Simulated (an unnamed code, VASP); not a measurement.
# Ca2HfH8: VASP beside the unnamed code

```xyz
11
Lattice="3.5425 -3.5858 0.0000 3.5425 3.5858 0.0000 0.0000 0.0000 7.1090" Properties=species:S:1:pos:R:3 pbc="T T T"
Ca    0.0000    0.0000    7.0697
Ca    3.5425    0.0000    5.3332
Hf    0.0000    0.0000    3.4375
H     3.5425    1.4522    6.8975
H     3.5425    1.7909    4.0051
H     3.5425   -1.4522    6.8975
H     3.5425   -1.7909    4.0051
H     5.8009    0.0000    4.9846
H     5.8342    0.0000    1.9628
H     1.2841    0.0000    4.9846
H     1.2507    0.0000    1.9628
```

Change from the starting cell: ordered mixture with vacancies on the cation sites of rutile (Cmm2, No. 35).

Alike in both runs: functional PBE; k mesh 6 × 6 × 4; occupations gaussian, width 0.02 eV; no spin polarisation.

The unnamed code relaxed the structure, and its values are those at the end. VASP's run is a single point on that final structure, the one shown.

```csv
,VASP,unnamed code
version,VASP 6.6.1,unnamed code
potentials or method,"VASP PAW PBE potentials, release 64 (Ca_sv, Hf_pv, H)","scalar-relativistic, plane waves, PAW"
plane-wave cutoff (eV),520,420
valence electrons in the cell,38,54
```

|  | VASP | unnamed code | unnamed code less VASP |
| --- | --- | --- | --- |
| gap on the k mesh at the Fermi level (eV) | 1.14 | 1.16 | +0.013 |
| least direct gap on the mesh (eV) | 1.14 | 1.16 | +0.013 |
| pressure (GPa) | -0.1 | 0.0 | +0.10 |
| rms of the force components (eV/Å) | 0.009 | 0.002 | -0.0078 |

The functional is the same, so the differences come from potentials, cutoffs and numerics. VASP's potentials hold 38 valence electrons a cell and the unnamed code's 54, so a difference there can come from the potentials and not from the codes.

Spin-orbit coupling is off throughout.

Time and hardware:

- unnamed code: 240 s of wall time on 1 thread of an Arm Neoverse N1, started by `dft run input.yaml --threads 1 --pin off --max-ram 2560MiB --backend cpu --events-out ev --progress --plain --runs-dir out`.

Each run was timed once on a shared host, so it is rough. The unnamed code's time covers its whole relaxation, of 5 steps. The unnamed code was a development build.
